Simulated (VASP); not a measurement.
Set up this calculation in VASP 6.6.1, as the native input.

```
Task                   : electric field gradients
Functional             : LDA
Potentials or basis    : VASP PAW LDA potentials, release 64 (K_sv, Ta_pv, O)
Cutoff                 : 520 eV
k mesh                 : 6 × 6 × 6
Occupations            : fermi-dirac, width 0.02 eV
Spin                   : no spin polarisation
Dipole correction      : no
Further INCAR settings : ALGO = Normal; EDIFF = 1e-08; NBANDS = 27
```

The structure of KTaO3 lies in POSCAR:

```
KTaO3
1.0
    3.9883000000      0.0000000000      0.0000000000
    0.0000000000      3.9883000000      0.0000000000
    0.0000000000      0.0000000000      3.9883000000
K Ta O
1 1 3
Direct
    0.5000000000      0.5000000000      0.5000000000
    0.0000000000      0.0000000000      0.0000000000
    0.5000000000      0.0000000000      0.0000000000
    0.0000000000      0.5000000000      0.0000000000
    0.0000000000      0.0000000000      0.5000000000
```

The input as run:

INCAR

```
PREC     = Accurate       # precision mode
ENCUT    = 520            # plane-wave cutoff, eV
EDIFF    = 1E-8           # SCF threshold, eV
ISMEAR   = -1             # smearing method
SIGMA    = 0.02           # smearing width, eV
LREAL    = False          # projectors in reciprocal space
LASPH    = True           # aspherical terms in the spheres
NELM     = 120            # most SCF steps
ALGO     = Normal         # electronic algorithm
ISIF     = 2              # what is computed and relaxed
LWAVE    = False          # write WAVECAR
LCHARG   = False          # write CHGCAR
LEFG     = True         
NBANDS   = 27             # bands
GGA_COMPAT= False
```

KPOINTS

```
Automatic mesh
0
Gamma
  6 6 6
```

Potentials or basis: VASP PAW LDA potentials, release 64 (K_sv, Ta_pv, O).

Command:

```bash
$ cat potpaw_LDA.64/K_sv/POTCAR potpaw_LDA.64/Ta_pv/POTCAR potpaw_LDA.64/O/POTCAR > POTCAR
$ mpirun -np 1 vasp_std > vasp.out
```

It gave:

```
Pressure                                : -4.4 GPa
Band gap on the k mesh                  : 2.02 eV (least direct gap 2.65 eV)
Largest electric field gradient by atom : K -0.0; Ta -0.0; O +14.9 V/Å²
```

Caveat: the cell stands under tension; without QUAD_EFG the Cq values of the log hold for a quadrupole moment of 1 mb, not for the nuclei; spin-orbit coupling is left out, which moves the levels of the heavy elements.

It took 66 s on 1 thread of Intel Xeon 8259CL, with other jobs on the host, peak memory 0.17 GiB.
